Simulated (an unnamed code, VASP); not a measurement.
# One calculation of Zr4Si9, two programs

```
CELL_PARAMETERS angstrom
3.65677 0.00000 0.00000
0.00000 7.51108 0.00000
0.00000 0.00000 29.63511
ATOMIC_POSITIONS crystal
Si 0.25000 0.88266 0.25103
Si 0.75000 0.07333 0.26188
Si 0.25000 0.40294 0.29312
Si 0.75000 0.35299 0.34835
Si 0.25000 0.70616 0.37074
Si 0.75000 0.91071 0.38508
Si 0.25000 0.29095 0.41056
Si 0.75000 0.23102 0.46982
Si 0.25000 0.59945 0.49363
Si 0.75000 0.80231 0.50637
Si 0.25000 0.17075 0.53018
Si 0.75000 0.11081 0.58944
Si 0.25000 0.49105 0.61492
Si 0.75000 0.69560 0.62926
Si 0.25000 0.04877 0.65165
Si 0.75000 0.99882 0.70688
Si 0.25000 0.32844 0.73812
Si 0.75000 0.51910 0.74897
Zr 0.75000 0.68847 0.30490
Zr 0.25000 0.07477 0.33414
Zr 0.75000 0.56487 0.42779
Zr 0.25000 0.95602 0.45173
Zr 0.75000 0.44574 0.54827
Zr 0.25000 0.83689 0.57221
Zr 0.75000 0.32699 0.66586
Zr 0.25000 0.71329 0.69510
```

Alike in both runs: functional PBEsol; k mesh 10 × 5 × 1; occupations gaussian, width 0.1 eV; no spin polarisation.

The unnamed code relaxed the structure, and its values are those at the end. VASP's run is a single point on that final structure, the one shown.

|  | VASP | unnamed code |
| --- | --- | --- |
| version | VASP 6.6.1 | unnamed code |
| potentials or method | VASP PAW PBE potentials, release 64 (Si, Zr_sv) | scalar-relativistic, plane waves, PAW |
| plane-wave cutoff (eV) | 520 | 420 |
| valence electrons in the cell | 168 | 168 |

The unnamed code gave:

```
gap on the k mesh at the Fermi level (eV) : none
rms of the force components (eV/Å)        : 0.004
```

Task: What did VASP give for the same quantities?

Result: gap on the k mesh at the Fermi level (eV): none; rms of the force components (eV/Å): 0.006.

VASP's potentials were made for PBE, not for PBEsol. A gap of «none» marks a metal or a gap that the smearing closes.

Cost of the runs:

|  | unnamed code | VASP |
| --- | --- | --- |
| wall time | 243 s | not given |
| run on | 4 threads | 4 cores (one MPI rank each) |
| processor | Intel Xeon 6975P-C (Granite Rapids) | Intel Xeon 6975P-C (Granite Rapids) |
| launch command | `dft run input.yaml --threads 4 --pin off --max-ram 10240MiB --backend cpu --events-out ev --progress --plain --runs-dir out` | `mpirun -np 4 vasp_std > vasp.out` |

Each time is that of a single run on a host shared with other jobs, which can slow it. The unnamed code's time covers its whole relaxation, of 7 steps. The unnamed code was a development build.
